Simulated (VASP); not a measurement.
Crystal: CoSi.

```xyz
8
Lattice="4.4380 0.0000 0.0000 0.0000 4.4380 0.0000 0.0000 0.0000 4.4380" Properties=species:S:1:pos:R:3 pbc="T T T"
Co    0.6213    0.6213    0.6213
Co    1.5977    3.8167    2.8403
Co    2.8403    1.5977    3.8167
Co    3.8167    2.8403    1.5977
Si    3.7412    3.7412    3.7412
Si    2.9158    0.6968    1.5222
Si    1.5222    2.9158    0.6968
Si    0.6968    1.5222    2.9158
```

| Quantity | Value |
| --- | --- |
| Program | VASP 6.6.1 |
| Task | relaxation of cell and atoms |
| Functional | PBE |
| Potentials or basis | VASP PAW PBE potentials, release 64 (Co, Si) |
| Cutoff | 600 eV |
| k mesh | 8 × 8 × 8 |
| Occupations | gaussian, width 0.1 eV |
| Spin | no spin polarisation |

At the start: pressure -0.4 GPa; volume 10.93 Å³/atom.

Task: Where does the relaxation end?

Result: Over 7 steps the energy falls by 2.8 meV/atom and the volume is 10.86 Å³/atom (-0.6 %); space group P2_13 (No. 198, to 0.1 Å) before and after.

Step by step:
```csv
step,energy change (eV),largest force (eV/Å),pressure (GPa),volume (Å³)
1,0.0000,0.2714,-0.41,87.41
2,-0.0123,0.1871,0.19,87.06
3,-0.0191,0.0794,1.14,86.56
4,-0.0181,0.0603,-1.66,87.55
5,-0.0217,0.0540,-0.15,87.00
6,-0.0222,0.0120,-0.01,86.93
7,-0.0222,0.0027,0.02,86.91
```

Final structure:
```
Co Si
1.0
     4.42953    0.00000    0.00000
     0.00000    4.42953    0.00000
     0.00000    0.00000    4.42953
Co Si
4 4
Direct
  0.14511 0.14511 0.14511
  0.35489 0.85489 0.64511
  0.64511 0.35489 0.85489
  0.85489 0.64511 0.35489
  0.84318 0.84318 0.84318
  0.65682 0.15682 0.34318
  0.34318 0.65682 0.15682
  0.15682 0.34318 0.65682
```

Caveat: the run has no spin polarisation.

Cost: a run of the PBE cell relaxation behind this (8 atoms in its input) took 6.7 min of wall time on one MPI rank of AMD EPYC 9R45 (Zen 5). Launch command: `mpirun -np 1 vasp_std > vasp.out`. The host was shared with other jobs.
